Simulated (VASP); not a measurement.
Runs of VASP 6.6.1 on Hf. The structure is that of space group P6_3/mmc (No. 194), or close to it. The cells are those of the table. 

| cell | gap on the mesh (eV) | pressure (GPa) |
| --- | --- | --- |
| a = 3.113, b = 3.113, c = 4.921 Å, angles 90.0, 90.0, 120.0°, 2 atoms | none | 9.5 |
| a = 3.136, b = 3.136, c = 4.955 Å, angles 90.0, 90.0, 120.0°, 2 atoms | none | (a) |
| a = 3.179, b = 3.179, c = 5.020 Å, angles 90.0, 90.0, 120.0°, 2 atoms | none | 1.4 |
| a = 3.161, b = 3.161, c = 4.993 Å, angles 90.0, 90.0, 120.0°, 2 atoms | none | 3.4 |

Alike in all rows: task single point; level r2SCAN; potentials or basis VASP PAW PBE potentials, release 64 (Hf_pv); no spin polarisation; k mesh 18 × 18 × 10; cutoff (eV) 520; smearing fermi-dirac 0.1 eV.

**Question.** Fill in the values left out.

**Answer.** (a) 6.4.

Caveats: the PAW data sets were made with another functional, which shifts forces and pressure a little; spin-orbit coupling is left out, which moves the levels of the heavy elements; the cell stands under pressure (at least some runs).

A k mesh can miss the band edges, and the runs leave out spin-orbit coupling on Hf.

A gap of «none» marks levels without a gap at the run's occupations.

Time and hardware: 4 timed runs behind this (r2SCAN single point; inputs of 2 atoms) needed 10 to 12 min of wall time each, on one MPI rank of virtual AMD Turin. Launch command: `mpirun -np 1 vasp_std > vasp.out`. The hosts were shared with other jobs.
